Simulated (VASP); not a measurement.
A run of VASP 6.6.1 is set up as follows.

Contents of INCAR:

```
PREC = Accurate
ENCUT = 520
EDIFF = 1E-6
ISMEAR = -1
SIGMA = 0.03
LREAL = False
LASPH = True
NELM = 80
ALGO = Normal
ISIF = 2
LWAVE = False
LCHARG = False
GGA = PE
NBANDS = 9
```

The input KPOINTS:

```
Automatic mesh
0
Gamma
  16 16 16
```

Contents of POSCAR:

```
Se
1.0
    0.0000000000      2.1805932987      2.1805932987
    2.1805932987      0.0000000000      2.1805932987
    2.1805932987      2.1805932987      0.0000000000
Se
1
Direct
    0.0000000000      0.0000000000      0.0000000000
```

Potentials or basis: VASP PAW PBE potentials, release 64 (Se).

The run is started by

```sh
$ cat potpaw_PBE.64/Se/POTCAR > POTCAR
$ mpirun -np 1 vasp_std > vasp.out
```

**Question.** What does it give for the band gap on the k mesh?

**Answer.** Zero (band 3 reaches 8.10 eV, above the bottom of band 4 at 3.02 eV).

**Question.** Predict the pressure.

**Answer.** -1.4 GPa.

The PBE single point behind this took 5.5 s (wall time) on one MPI rank of Intel Xeon 6975P-C (Granite Rapids). The host was shared, so the time is rough.
